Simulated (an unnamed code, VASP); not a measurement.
NaSc2: VASP beside the unnamed code

```
CELL_PARAMETERS angstrom
5.59841 0.00000 0.00000
-2.79920 4.84836 0.00000
0.00000 0.00000 2.98066
ATOMIC_POSITIONS crystal
Na 0.00000 0.00000 0.00000
Sc 0.33333 0.66667 0.50000
Sc 0.66667 0.33333 0.50000
```

Alike in both runs: task single point; functional RPBE; k mesh 12 × 12 × 16; occupations gaussian, width 0.1 eV; no spin polarisation.

```csv
,VASP,unnamed code
version,VASP 6.6.1,unnamed code
potentials or method,"VASP PAW PBE potentials, release 64 (Na_pv, Sc_sv)","scalar-relativistic, plane waves"
plane-wave cutoff (eV),500,700
valence electrons in the cell,29,31
```

|  | VASP | unnamed code | unnamed code less VASP |
| --- | --- | --- | --- |
| gap on the k mesh at the Fermi level (eV) | none | none | - |
| pressure (GPa) | 1.5 | 1.5 | -0.01 |
| traceless stress, the component that is largest in VASP (GPa) | 0.07 | 0.04 | -0.026 |

VASP's potentials were made for PBE, not for RPBE. A gap of «none» marks a metal or a gap that the smearing closes. The functional is the same, so the differences come from potentials, cutoffs and numerics. VASP's potentials hold 29 valence electrons a cell and the unnamed code's 31, so a difference there can come from the potentials and not from the codes.

How long it took:

|  | VASP | unnamed code |
| --- | --- | --- |
| wall time | not given | 33 s |
| run on | 1 core | 1 thread |
| processor | Intel Xeon 8481C | Arm Neoverse V2 |
| launch command | `mpirun -np 1 vasp_std > vasp.out` | `dft run input.yaml --threads 1 --pin off --max-ram 2560MiB --backend cpu --events-out ev --progress --plain --runs-dir out` |

Each run was timed once on a host shared with other jobs, which can slow it. A run may also have computed things that aren't shown. The unnamed code was a development build. These times show the scale of the cost.
